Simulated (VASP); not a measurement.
Runs of VASP 6.6.1 on Te. The structure is that of space group P3_121 (No. 152), or close to it. The cells are those of the table. 

| task | level | potentials or basis | cell | cutoff (eV) | smearing | gap on the mesh (eV) | pressure (GPa) | relaxed volume (Å³/atom) | largest force (eV/Å) |
| --- | --- | --- | --- | --- | --- | --- | --- | --- | --- |
| single point | LDA | VASP PAW LDA potentials, release 64 (Te) | a = 4.471, b = 4.471, c = 5.949 Å, angles 90.0, 90.0, 120.0°, 3 atoms | 520 | gaussian 0.01 eV | 0.10 | -1.8 | - | 0.14 |
| dielectric tensor | PBE | VASP PAW PBE potentials, release 64 (Te) | a = 4.471, b = 4.471, c = 5.949 Å, angles 90.0, 90.0, 120.0°, 3 atoms | 520 | gaussian 0.01 eV | 0.16 | - | - | - |
| single point | r2SCAN | VASP PAW PBE potentials, release 64 (Te) | a = 4.471, b = 4.471, c = 5.949 Å, angles 90.0, 90.0, 120.0°, 3 atoms | 520 | gaussian 0.01 eV | 0.33 | 0.9 | - | - |
| single point | r2SCAN+rVV10 | VASP PAW PBE potentials, release 64 (Te) | a = 4.471, b = 4.471, c = 5.949 Å, angles 90.0, 90.0, 120.0°, 3 atoms | 520 | fermi-dirac 0.02 eV | 0.32 | 0.2 | - | 0.03 |
| single point | PBE | VASP PAW PBE potentials, release 64 (Te) | a = 4.471, b = 4.471, c = 5.949 Å, angles 90.0, 90.0, 120.0°, 3 atoms | 520 | fermi-dirac 0.02 eV | 0.16 | 1.4 | - | (a) |
| single point | PBE+D3(BJ) | VASP PAW PBE potentials, release 64 (Te) | a = 4.324, b = 4.324, c = 5.972 Å, angles 90.0, 90.0, 120.0°, 3 atoms | 520 | fermi-dirac 0.02 eV | - | 0.0 | - | 0.01 |
| relaxation of cell and atoms | PBE+D4 | VASP PAW PBE potentials, release 64 (Te) | relaxed from a = 4.324, b = 4.324, c = 5.972 Å, angles 90.0, 90.0, 120.0°, 3 atoms | 600 | fermi-dirac 0.02 eV | none | 0.0 | 32.09 | - |
| relaxation of cell and atoms | r2SCAN+rVV10 | VASP PAW PBE potentials, release 64 (Te) | relaxed from a = 4.324, b = 4.324, c = 5.972 Å, angles 90.0, 90.0, 120.0°, 3 atoms | 600 | fermi-dirac 0.02 eV | 0.33 | 0.0 | 34.45 | - |
| single point | PBE+D4 | VASP PAW PBE potentials, release 64 (Te) | a = 4.317, b = 4.317, c = 5.977 Å, angles 90.0, 90.0, 120.0°, 3 atoms | 520 | fermi-dirac 0.02 eV | - | 0.0 | - | 0.01 |
| relaxation of cell and atoms | PBE+D3(BJ) | VASP PAW PBE potentials, release 64 (Te) | relaxed from a = 4.601, b = 4.601, c = 5.900 Å, angles 90.0, 90.0, 120.0°, 3 atoms | 600 | fermi-dirac 0.02 eV | - | 0.0 | (b) | - |

Alike in all rows: no spin polarisation; k mesh 6 × 6 × 4.

Q: Fill in the values left out.

A: (a) 0.23; (b) 32.17.

Caveats: spin-orbit coupling is left out, which moves the levels of the heavy elements; pairwise dispersion overbinds metals, which lowers pressure and volume (some runs); the PAW data sets were made with another functional, which shifts forces and pressure a little (some runs); the gap is small at this level, which inflates the dielectric constant (some runs).

A k mesh can miss the band edges, and the runs leave out spin-orbit coupling on Te.

A gap of «none» marks levels without a gap at the run's occupations.

Timing: 10 timed runs behind this (inputs of 3 atoms) took 12 s to 26 min of wall time each (median 59 s), on one MPI rank of Intel Xeon 6975P-C (Granite Rapids). Among them: PBE+D4 single point, 12 s; PBE+D3(BJ) single point, 12 s; LDA single point, 16 s; PBE+D4 cell relaxation, 42 s; r2SCAN single point, 76 s; PBE+D3(BJ) cell relaxation, 3.6 min. Launch command: `mpirun -np 1 vasp_std > vasp.out`. The times give a sense of scale, and aren't a controlled comparison. The hosts were shared with other jobs, which can slow a run.
